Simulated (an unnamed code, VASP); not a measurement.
## SnO3: VASP beside the unnamed code

```xyz
8
Lattice="4.2250 0.0000 0.0000 0.0000 4.2250 0.0000 0.0000 0.0000 4.2250" Properties=species:S:1:pos:R:3 pbc="T T T"
Sn    2.1125    2.1125    2.1125
Sn    0.0000    0.0000    0.0000
O     2.1125    1.0563    0.0000
O     2.1125    3.1688    0.0000
O     1.0563    0.0000    2.1125
O     3.1688    0.0000    2.1125
O     0.0000    2.1125    1.0563
O     0.0000    2.1125    3.1688
```

Change from the starting cell: species swapped into the Mo3Ir type (Pm-3n, No. 223).

Alike in both runs: functional PBE; k mesh 4 × 4 × 4; occupations gaussian, width 0.1 eV; no spin polarisation.

The unnamed code relaxed the structure, and its values are those at the end. VASP's run is a single point on that final structure, the one shown.

```csv
,VASP,unnamed code
version,VASP 6.6.1,unnamed code
potentials or method,"VASP PAW PBE potentials, release 64 (Sn_d, O)","scalar-relativistic, plane waves, PAW"
plane-wave cutoff (eV),520,420
valence electrons in the cell,64,64
```

VASP gave:

| Quantity | Value |
| --- | --- |
| gap on the k mesh at the Fermi level (eV) | none |
| pressure (GPa) | 0.1 |

Problem. Which values does the unnamed code return?

Solution. gap on the k mesh at the Fermi level (eV): none; pressure (GPa): 0.0.

A gap of «none» marks a metal or a gap that the smearing closes. The functional is the same, so the differences come from potentials, cutoffs and numerics.

The k mesh is coarse, so the values compare programs but aren't converged.

How long it took:

|  | VASP | unnamed code |
| --- | --- | --- |
| wall time | not given | 15 s |
| run on | 1 core | 1 thread |
| processor | AMD EPYC 7R13 (Zen 3) | Intel Xeon Platinum 8375C (Ice Lake) |
| launch command | `mpirun -np 1 vasp_std > vasp.out` | `dft run input.yaml --threads 1 --pin off --max-ram 2560MiB --backend cpu --events-out ev --progress --plain --runs-dir out` |

Each time is that of a single run on a shared host, so it is rough. The unnamed code's time covers its whole relaxation, of 7 steps. The unnamed code was a development build.
